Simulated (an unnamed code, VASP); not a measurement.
Two plane-wave programs on Cd3HgTe4

```xyz
8
Lattice="-3.0955 3.0955 6.1911 3.0955 -3.0955 6.1911 3.0955 3.0955 -6.1911" Properties=species:S:1:pos:R:3 pbc="T T T"
Cd    0.0000    3.0955    3.0955
Cd    3.0955    0.0000    3.0955
Cd    0.0000    0.0000    0.0000
Hg    0.0000    0.0000    6.1911
Te    1.5478   -1.5478    4.6433
Te    1.5478    1.5478    7.7389
Te   -1.5478    1.5478    4.6433
Te    1.5478    1.5478    1.5478
```

Alike in both runs: task relaxation of cell and atoms; functional PBE; k mesh 4 × 4 × 4; occupations gaussian, width 0.1 eV; no spin polarisation.

```csv
,VASP,unnamed code
version,VASP 6.6.1,unnamed code
potentials or method,"VASP PAW PBE potentials, release 64 (Cd, Hg, Te), cutoff 600 eV","scalar-relativistic, plane waves, PAW"
valence electrons in the cell,72,144
```

The unnamed code gave:

```
gap on the k mesh at the Fermi level, each at its own relaxed structure (eV) : 0.21
relaxed volume (Å³/atom)                                                     : 36.28
relaxed length of the cell vector where the two differ most in proportion (Å)              : 8.109
```

Estimate VASP's values.

gap on the k mesh at the Fermi level, each at its own relaxed structure (eV): 0.20; relaxed volume (Å³/atom): 36.37; relaxed length of the cell vector where the two differ most in proportion (Å): 8.116.

VASP's potentials hold 72 valence electrons a cell and the unnamed code's 144, so a difference there can come from the potentials and not from the codes.

Spin-orbit coupling is off throughout. Noted on VASP's run: the volume moved by over 15 %.

How long it took:

- unnamed code: 211 s of wall time on 1 thread of an Intel Xeon at 2.5 GHz (Skylake/Cascade Lake), started by `dft run input.yaml --threads 1 --pin off --max-ram 2560MiB --backend cpu --events-out ev --progress --plain --runs-dir out`.

Each run was timed once on a host shared with other jobs, which can slow it. The unnamed code's time covers its whole relaxation, of 5 steps. The unnamed code was a development build. These times show the scale of the cost.
